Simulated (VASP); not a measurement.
A run of VASP 6.6.1:

Contents of INCAR:

```
SYSTEM = Ta
PREC     = Accurate       ! precision mode
ENCUT    = 520            ! plane-wave cutoff, eV
EDIFF    = 1E-7           ! SCF threshold, eV
ISMEAR   = -1             ! smearing method
SIGMA    = 0.1            ! smearing width, eV
LREAL    = .False.        ! projectors in reciprocal space
LASPH    = .True.         ! aspherical terms in the spheres
NELM     = 100            ! most SCF steps
ALGO     = Normal         ! electronic algorithm
ISIF     = 2              ! what is computed and relaxed
LWAVE    = .False.        ! write WAVECAR
LCHARG   = .True.         ! write CHGCAR
LELF     = .True.         ! ELF
LVHAR    = .True.       
NBANDS   = 30             ! bands
```

The input KPOINTS:

```
regular mesh
0
Gamma
  6 6 6
  0 0 0
```

The input POSCAR:

```
Ta
1.0
    4.1428003076      0.0000000000      0.0000000000
    0.0000000000      4.1428003076      0.0000000000
    0.0000000000      0.0000000000      4.1428003076
Ta
4
Direct
    0.0000000000      0.0000000000      0.0000000000
    0.0000000000      0.5000000000      0.5000000000
    0.5000000000      0.0000000000      0.5000000000
    0.5000000000      0.5000000000      0.0000000000
```

Potentials or basis: VASP PAW LDA potentials, release 64 (Ta_pv).

The run is started by

```bash
$ cat potpaw_LDA.64/Ta_pv/POTCAR > POTCAR
$ mpirun -np 1 vasp_std > vasp.out
```

Hardware: 1 thread of Intel(R) Xeon(R) 6975P-C (Granite Rapids), on a shared host.

Problem. How long does it take, and how much memory?

Solution. Wall time 14 s on 1 thread of Intel(R) Xeon(R) 6975P-C (Granite Rapids), on a shared host, peak memory 0.16 GiB. Counts: scf iterations 12, k points 20.
